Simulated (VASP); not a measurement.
# Na: single point with LDA

Na:

```
Na
1.0
     3.62098    0.00000    0.00000
    -1.81049    3.13586    0.00000
     0.00000    0.00000    5.89817
Na
2
Direct
  0.20445 0.66667 0.22537
  0.79555 0.33333 0.77463
```

This cell differs from its parent crystal: atoms displaced along several vibrational modes.

| Item | Value |
| --- | --- |
| Program | VASP 6.6.1 |
| Task | single point |
| Functional | LDA |
| Potentials or basis | VASP PAW LDA potentials, release 64 (Na_pv) |
| Cutoff | 520 eV |
| k mesh | 15 × 15 × 8 |
| Occupations | gaussian, width 0.15 eV |
| Spin | no spin polarisation |

```
Pressure               : 0.4 GPa
Largest force          : 0.335 eV/Å
Band gap on the k mesh : zero (bands 7 and 8 overlap by 4.31 eV)
```

Forces on the atoms (eV/Å):
```
Na   0.100  0.106  0.301
Na  -0.100 -0.106 -0.301
```

Stress tensor (GPa, compression positive):
```
-0.22  0.62  0.31
 0.62  0.20  0.33
 0.31  0.33  1.17
```

Levels at points of the mesh, in eV from the Fermi level:
```csv
k point,band 4,band 5,band 6,band 7,band 8,band 9,band 10,band 11
"(0.00, 0.00, 0.00)",-24.93,-24.92,-24.92,-3.52,0.62,1.03,10.31,10.43
"(0.00, 0.00, 0.50)",-24.93,-24.92,-24.92,-2.59,-2.20,5.84,5.87,11.01
```

Run time: 4.6 min on 1 thread of Intel(R) Xeon(R) 6975P-C (Granite Rapids), with other jobs on the host, peak memory 0.64 GiB.

Caveat: the cell differs from its parent crystal (atoms displaced along several vibrational modes).
